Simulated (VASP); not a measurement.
# SnO in VASP: further runs

The runs below take SnO through single point, with PBE+D3(BJ).

All numbers are computed with VASP 6.6.1; they aren't measurements. Logs are shortened: lines on timing, memory, paths and dates and some standing lists are left out, and cuts for length are marked.

## Step 1: The cell of the first run

The cell holds a slab with vacuum, 8 atoms: a = 3.820 Å, b = 3.820 Å, c = 22.226 Å, α = 90.00°, β = 90.00°, γ = 90.00°.

## Step 2: Single point, PBE+D3(BJ) (layers slid over each other)

Input file INCAR:

```
SYSTEM = SnO
ALGO = Normal
DIPOL = 0.5 0.5 0.406
EDIFF = 1E-6
ENCUT = 520
GGA = PE
IDIPOL = 3
ISIF = 2
ISMEAR = 0
IVDW = 12
LASPH = .True.
LCHARG = .True.
LDIPOL = .True.
LELF = .True.
LREAL = .False.
LVACPOTAV = .True.
LVHAR = .True.
LWAVE = .False.
NBANDS = 50
NELM = 80
PREC = Accurate
SIGMA = 0.05
```

Input file KPOINTS:

```
k-points
0
Gamma
  7 7 1
  0 0 0
```

Input file POSCAR:

```
SnO
1.0
    3.8201528543      0.0002954551      0.0000000000
   -0.0003145191      3.8201528528      0.0000000000
    0.0000000000      0.0000000000     22.2260743460
Sn O
4 4
Direct
    0.9999452911      0.9999452911      0.2024649036
    0.4999452911      0.4999452911      0.3087831466
    0.9999452911      0.4999452911      0.5022496100
    1.4999452911      0.9999452911      0.6085678530
    0.9999461074      0.4999461074      0.2556240251
    0.4999461074      0.9999461074      0.2556240251
    0.9999444748      0.9999444748      0.5554087315
    1.4999444748      0.4999444748      0.5554087315
```

Potentials or basis: VASP PAW PBE potentials, release 64 (Sn_d, O).

The run is started by

```bash
$ cat potpaw_PBE.64/Sn_d/POTCAR potpaw_PBE.64/O/POTCAR > POTCAR
$ mpirun -np 1 vasp_std > vasp.out
```

OUTCAR:

```text
SYSTEM = SnO
   EDIFF = 1E-6
   ENCUT = 520
   GGA = PE
   ISIF = 2
   ISMEAR = 0
   IVDW = 12
   LASPH = .True.
   LREAL = .False.
   NELM = 80
   PREC = Accurate
 IVDW          = 12

 ion  position               nearest neighbor table
   1  1.000  1.000  0.202-   6 2.25   5 2.25   6 2.25   5 2.25   2 3.59   2 3.59   2 3.59   2 3.59

   2  0.500  0.500  0.309-   5 2.25   6 2.25   5 2.25   6 2.25   1 3.59   1 3.59   1 3.59   1 3.59

   3  1.000  0.500  0.502-   8 2.25   7 2.25   8 2.25   7 2.25   4 3.59   4 3.59   4 3.59   4 3.59

   4  0.500  1.000  0.609-   7 2.25   8 2.25   7 2.25   8 2.25   3 3.59   3 3.59   3 3.59   3 3.59

   5  1.000  0.500  0.256-   2 2.25   1 2.25   2 2.25   1 2.25
   6  0.500  1.000  0.256-   1 2.25   2 2.25   1 2.25   2 2.25
   7  1.000  1.000  0.555-   4 2.25   3 2.25   4 2.25   3 2.25
   8  0.500  0.500  0.555-   3 2.25   4 2.25   3 2.25   4 2.25

  LATTYP: Found a simple tetragonal cell.
 ALAT       =     3.8201528657
 C/A-ratio  =     5.8181112451

  Lattice vectors:

 A1 = (   3.8201528543,   0.0002954551,   0.0000000000)
 A2 = (  -0.0003145191,   3.8201528528,   0.0000000000)
 A3 = (   0.0000000000,   0.0000000000,  22.2260743460)

Analysis of symmetry for initial positions (statically):
=====================================================================
 Subroutine PRICEL returns:
 Original cell was already a primitive cell.

 Routine SETGRP: Setting up the symmetry group for a
 simple tetragonal supercell.

 Subroutine GETGRP returns: Found  8 space group operations
 (whereof  1 operations were pure point group operations)
 out of a pool of 16 trial point group operations.

The static configuration has the point symmetry C_1 .
 The point group associated with its full space group is D_2h.

Analysis of symmetry for dynamics (positions and initial velocities):
=====================================================================
 Subroutine PRICEL returns:
 Original cell was already a primitive cell.

 Routine SETGRP: Setting up the symmetry group for a
 simple tetragonal supercell.

 Subroutine GETGRP returns: Found  8 space group operations
 (whereof  1 operations were pure point group operations)
 out of a pool of 16 trial point group operations.

The dynamic configuration has the point symmetry C_1 .
 The point group associated with its full space group is D_2h.

 Subroutine INISYM returns: Found  8 space group operations
 (whereof  1 operations are pure point group operations),
 and found     1 'primitive' translations

----------------------------------------------------------------------------------------

                                     Primitive cell

  volume of cell :     324.3577

  direct lattice vectors                    reciprocal lattice vectors
     3.820152854  0.000295455  0.000000000     0.261769629  0.000021552  0.000000000
    -0.000314519  3.820152853  0.000000000    -0.000020246  0.261769629  0.000000000
     0.000000000  0.000000000 22.226074346     0.000000000  0.000000000  0.044992201

  length of vectors
     3.820152866  3.820152866 22.226074346     0.261769629  0.261769629  0.044992201

  position of ions in fractional coordinates (direct lattice)
     0.999945291  0.999945291  0.202464904
     0.499945291  0.499945291  0.308783147
     0.999945291  0.499945291  0.502249610
     0.499945291  0.999945291  0.608567853
     0.999946107  0.499946107  0.255624025
     0.499946107  0.999946107  0.255624025
     0.999944475  0.999944475  0.555408732
     0.499944475  0.499944475  0.555408732

  ion indices of the primitive-cell ions
   primitive index   ion index
                 1           1
                 2           2
                 3           3
                 4           4
                 5           5
                 6           6
                 7           7
                 8           8

----------------------------------------------------------------------------------------

 KPOINTS: k-points

Automatic generation of k-mesh.
 Grid dimensions read from file:
 generate k-points for:    7    7    1

 Generating k-lattice:

  Cartesian coordinates                     Fractional coordinates (reciprocal lattice)
     0.037395661  0.000003079  0.000000000     0.142857143  0.000000000  0.000000000
    -0.000002892  0.037395661  0.000000000    -0.000000000  0.142857143  0.000000000
     0.000000000  0.000000000  0.044992201     0.000000000  0.000000000  1.000000000

  Length of vectors
     0.037395661  0.037395661  0.044992201

  Shift w.r.t. Gamma in fractional coordinates (k-lattice)
     0.000000000  0.000000000  0.000000000

 Subroutine IBZKPT returns following result:
 ===========================================

 Found     16 irreducible k-points:

 Following reciprocal coordinates:
            Coordinates               Weight
  0.000000  0.000000  0.000000      1.000000
  0.142857  0.000000  0.000000      2.000000
  0.000000  0.142857  0.000000      2.000000
  0.285714  0.000000  0.000000      2.000000
  0.000000  0.285714  0.000000      2.000000
  0.428571 -0.000000  0.000000      2.000000
[... 8 lines left out ...]
 -0.285714  0.428571  0.000000      4.000000
  0.428571  0.428571  0.000000      4.000000
   k-points           NKPTS =     16   k-points in BZ     NKDIM =     16   number of bands    NBANDS=     50
   number of dos      NEDOS =    301   number of ions     NIONS =      8
   total plane-waves  NPLWV = 131712
   dimension x,y,z NGX =    28 NGY =   28 NGZ =  168
   dimension x,y,z NGXF=    56 NGYF=   56 NGZF=  336
   ions per type =               4   4
   NGX,Y,Z   is equivalent  to a cutoff of  12.19, 12.19, 12.57 a.u.
   NGXF,Y,Z  is equivalent  to a cutoff of  24.37, 24.37, 25.13 a.u.
 SYSTEM =  SnO
   PREC   = accura    normal or accurate (medium, high low for compatibility)
   ISTART =      0    job   : 0-new  1-cont  2-samecut
   ICHARG =      2    charge: 1-file 2-atom 10-const
   ISPIN  =      1    spin polarized calculation?
   LNONCOLLINEAR =      F non collinear calculations
   LSORBIT =      F    spin-orbit coupling
   LASPH  =      T    aspherical Exc in radial PAW
   ENCUT  =  520.0 eV  38.22 Ry    6.18 a.u.   7.10  7.10 41.33*2*pi/ulx,y,z
   NELM   =     80;   NELMIN=  2; NELMDL= -5     # of ELM steps
   EDIFF  = 0.1E-05   stopping-criterion for ELM
   LREAL  =      F    real-space projection
   EDIFFG = 0.1E-04   stopping-criterion for IOM
   NSW    =      0    number of steps for IOM
   IBRION =     -1    ionic relax: 0-MD 1-quasi-New 2-CG
   NFREE  =      0    steps in history (QN), initial steepest desc. (CG)
   ISIF   =      2    stress and relaxation
   ISYM   =      2    0-nonsym 1-usesym 2-fastsym
   POTIM  = 0.5000    time-step for ionic-motion
   TEBEG  =    0.0;   TEEND  =   0.0 temperature during run
   PSTRESS=    0.0 pullay stress
   NELECT =      80.0000    total number of electrons
   NUPDOWN=      -1.0000    fix difference up-down
   EMIN   =  10.00;   EMAX   =-10.00  energy-range for DOS
   EFERMI =   0.00;   METHOD = LEGACY
   ISMEAR =     0;   SIGMA  =   0.05  broadening in eV -4-tet -1-fermi 0-gaus
   EFERMI_NEDOS =   21; number of points for ismear=-14 and -15
   IALGO  =     38    algorithm
   IMIX   =      4    mixing-type and parameters
     AMIX     =   0.40;   BMIX     =  1.00
     AMIX_MAG =   1.60;   BMIX_MAG =  1.00
  volume/ion in A,a.u.               =      40.54       273.61
  Fermi-wavevector in a.u.,A,eV,Ry     =   1.026668  1.940121 14.341186  1.054047
  Thomas-Fermi vector in A             =   2.160573
   LORBIT       =      0    0 simple, 1 ext, 2 COOP (PROOUT), +10 PAW based schemes
   GGA     = PE    functional components
   LHFCALC =     F    Hartree Fock is set to
   AEXX    =    0.0000 exact exchange contribution
   IVDW    =    12    specifies the selected vdW correction
   LEPSILON=     F    determine dielectric tensor
   LRPA    =     F    only Hartree local field effects (RPA)
 non-spin polarized calculation
 Gauss-broadening in eV      SIGMA  =   0.05
  energy-cutoff  :      520.00
  volume of cell :      324.36
 maximum number of plane-waves:      8769
   NGX = 15   NGY = 15   NGZ = 83

 dipolmoment           0.000000      0.000000      0.000009 electrons x Angstroem

 number of electron      79.9999971 magnetization

 dipolmoment           0.000000      0.000000     -0.000002 electrons x Angstroem

 Free energy of the ion-electron system (eV)
  ---------------------------------------------------
  ext. energy  EPLUGINS =         0.00000000
  ---------------------------------------------------
  free energy    TOTEN  =       -45.17323507 eV

  energy without entropy =      -45.17323507  energy(sigma->0) =      -45.17323507

 E-fermi :   0.0514     XC(G=0):  -5.3319

 val. band max:       -0.2327123640   @ k =   0.0000   0.1429   0.0000
 cond. band min:       2.3107297166   @ k =   0.0000   0.4286   0.0000
 fundamental gap:      2.5434420805
 Fermi energy:         0.0513608650

 k-point     1 :       0.0000    0.0000    0.0000
  band No.  band energies     occupation
      1     -21.0541      2.00000
      2     -21.0540      2.00000
      3     -20.6934      2.00000
      4     -20.6934      2.00000
      5     -20.6557      2.00000
      6     -20.6554      2.00000
[... 42 lines left out ...]
     49       5.2211      0.00000
     50       5.2271      0.00000

 k-point     2 :       0.1429    0.0000    0.0000
  band No.  band energies     occupation
      1     -21.0451      2.00000
      2     -21.0451      2.00000
      3     -20.6941      2.00000
      4     -20.6940      2.00000
      5     -20.6574      2.00000
      6     -20.6573      2.00000
[... 42 lines left out ...]
     49       5.3965      0.00000
     50       5.4736      0.00000

 k-point     3 :       0.0000    0.1429    0.0000
  band No.  band energies     occupation
      1     -21.0451      2.00000
      2     -21.0451      2.00000
      3     -20.6940      2.00000
      4     -20.6940      2.00000
      5     -20.6572      2.00000
      6     -20.6568      2.00000
[... 42 lines left out ...]
     49       5.4044      0.00000
     50       5.4869      0.00000

 k-point     4 :       0.2857    0.0000    0.0000
  band No.  band energies     occupation
      1     -21.0201      2.00000
      2     -21.0200      2.00000
      3     -20.7903      2.00000
      4     -20.7903      2.00000
      5     -20.6617      2.00000
      6     -20.6617      2.00000
[... 575 lines left out ...]
 k-point    15 :      -0.2857    0.4286    0.0000
  band No.  band energies     occupation
      1     -20.9890      2.00000
      2     -20.9890      2.00000
      3     -20.9469      2.00000
      4     -20.9469      2.00000
      5     -20.6585      2.00000
      6     -20.6584      2.00000
[... 42 lines left out ...]
     49       5.8362      0.00000
     50       6.1574      0.00000

 k-point    16 :       0.4286    0.4286    0.0000
  band No.  band energies     occupation
      1     -20.9947      2.00000
      2     -20.9947      2.00000
      3     -20.9808      2.00000
      4     -20.9808      2.00000
      5     -20.6604      2.00000
      6     -20.6604      2.00000
[... 42 lines left out ...]
     49       6.3402      0.00000
     50       6.3526      0.00000

------------------------ aborting loop because EDIFF is reached ----------------------------------------

 Edisp (eV)   -1.22996

 E8    (eV) :    -0.5438

  FORCE on cell =-STRESS in cart. coord.  units (eV):
  Direction    XX          YY          ZZ          XY          YZ          ZX
  --------------------------------------------------------------------------------------
  -------------------------------------------------------------------------------------
  Total       0.21959     0.15933    -0.12487     0.00000     0.00000     0.00000
  in kB       1.08466     0.78701    -0.61680     0.00002     0.00000     0.00000
  external pressure =        0.42 kB  Pullay stress =        0.00 kB

 VOLUME and BASIS-vectors are now :
 -----------------------------------------------------------------------------
  energy-cutoff  :      520.00
  volume of cell :      324.36
      direct lattice vectors                 reciprocal lattice vectors
     3.820152854  0.000295455  0.000000000     0.261769629  0.000021552  0.000000000
    -0.000314519  3.820152853  0.000000000    -0.000020246  0.261769629  0.000000000
     0.000000000  0.000000000 22.226074346     0.000000000  0.000000000  0.044992201

 POSITION                                       TOTAL-FORCE (eV/Angst)
 -----------------------------------------------------------------------------------
      3.81963      3.82024      4.50000        -0.000000     -0.000000     -0.083004
      1.90971      1.91002      6.86304        -0.000000     -0.000000      0.145265
      3.81979      1.91016     11.16304        -0.000000     -0.000000     -0.145265
      1.90955      3.82009     13.52607        -0.000000     -0.000000      0.083004
      3.81979      1.91017      5.68152         0.000000     -0.000000      0.006759
      1.90956      3.82009      5.68152         0.000000     -0.000000      0.007171
      3.81963      3.82024     12.34456         0.000000     -0.000000     -0.007171
      1.90971      1.91001     12.34456         0.000000      0.000000     -0.006759
 -----------------------------------------------------------------------------------
    total drift:                               -0.000001     -0.000001     -0.000148

  FREE ENERGIE OF THE ION-ELECTRON SYSTEM (eV)
  ---------------------------------------------------
  free  energy   TOTEN  =       -46.4031937968 eV

  energy  without entropy=      -46.4031937968  energy(sigma->0) =      -46.40319380

 vacuum level on the upper side and lower side of the slab         4.929         4.929
```

Run time: 6.2 min. Hardware: 1 thread of Intel Xeon Platinum 8488C (Sapphire Rapids), shared host; peak memory 0.44 GiB.

What came out:

```
Free energy                : -46.4032 eV
Largest force              : 0.145 eV/Å
Band gap on the k mesh     : 2.54 eV (least direct gap 2.59 eV)
Dispersion energy per atom : -0.154 eV
```

Forces on the atoms (eV/Å):
```
Sn   0.000  0.000 -0.083
Sn   0.000  0.000  0.145
Sn   0.000  0.000 -0.145
Sn   0.000  0.000  0.083
O    0.000  0.000  0.007
O    0.000  0.000  0.007
O    0.000  0.000 -0.007
O    0.000  0.000 -0.007
```

Caveat: the cell differs from its parent crystal (layers slid over each other); spin-orbit coupling is left out, which moves the levels of the heavy elements.

## Step 3: Single point, PBE+D3(BJ) (layers slid over each other)

Input file INCAR:

```
  PREC = Accurate
  ENCUT = 520
  EDIFF = 1E-6
  ISMEAR = 0
  SIGMA = 0.05
  LREAL = False
  LASPH = True
  NELM = 60
  ALGO = Normal
  ISIF = 2
  LWAVE = False
  LCHARG = False
  LDIPOL = True
  IDIPOL = 3
  DIPOL = 0.5 0.5 0.428
  GGA = PE
  IVDW = 12
  NBANDS = 50
```

Input file KPOINTS:

```
Automatic mesh
0
Gamma
  7 7 1
```

Input file POSCAR:

```
SnO
1.0
    3.8201528543      0.0002954551      0.0000000000
   -0.0003145191      3.8201528528      0.0000000000
    0.0000000000      0.0000000000     22.2260743460
Sn O
4 4
Direct
    0.9999452911      0.9999452911      0.2024649036
    0.4999452911      0.4999452911      0.3087831466
    0.9999452911      0.4999452911      0.5472418108
    1.4999452911      0.9999452911      0.6535600538
    0.9999461074      0.4999461074      0.2556240251
    0.4999461074      0.9999461074      0.2556240251
    0.9999444748      0.9999444748      0.6004009323
    1.4999444748      0.4999444748      0.6004009323
```

Potentials or basis: VASP PAW PBE potentials, release 64 (Sn_d, O).

The run is started by

```bash
$ cat potpaw_PBE.64/Sn_d/POTCAR potpaw_PBE.64/O/POTCAR > POTCAR
$ mpirun -np 1 vasp_std > vasp.out
```

It took 5.4 min on 1 thread of Intel Xeon Platinum 8488C (Sapphire Rapids), shared host; peak memory 0.44 GiB.

The run converged. Its results:

```
Free energy                : -46.3365 eV
Largest force              : 0.137 eV/Å
Band gap on the k mesh     : 2.75 eV (least direct gap 2.78 eV)
Dispersion energy per atom : -0.146 eV
```

Forces in eV/Å, atoms in the order of the input:
```
Sn   0.000  0.000 -0.091
Sn   0.000  0.000  0.137
Sn   0.000  0.000 -0.137
Sn   0.000  0.000  0.091
O    0.000  0.000  0.002
O    0.000  0.000  0.002
O    0.000  0.000 -0.002
O    0.000  0.000 -0.002
```

Levels at points of the mesh, in eV from the valence-band top:
| k point | band 36 | band 37 | band 38 | band 39 | band 40 | band 41 | band 42 | band 43 | band 44 | band 45 |
| --- | --- | --- | --- | --- | --- | --- | --- | --- | --- | --- |
| (0.00, 0.00, 0.00) | -1.76 | -1.76 | -1.76 | -0.24 | -0.03 | 2.75 | 3.05 | 3.05 | 3.51 | 5.03 |

Caveat: the cell differs from its parent crystal (layers slid over each other); spin-orbit coupling is left out, which moves the levels of the heavy elements.
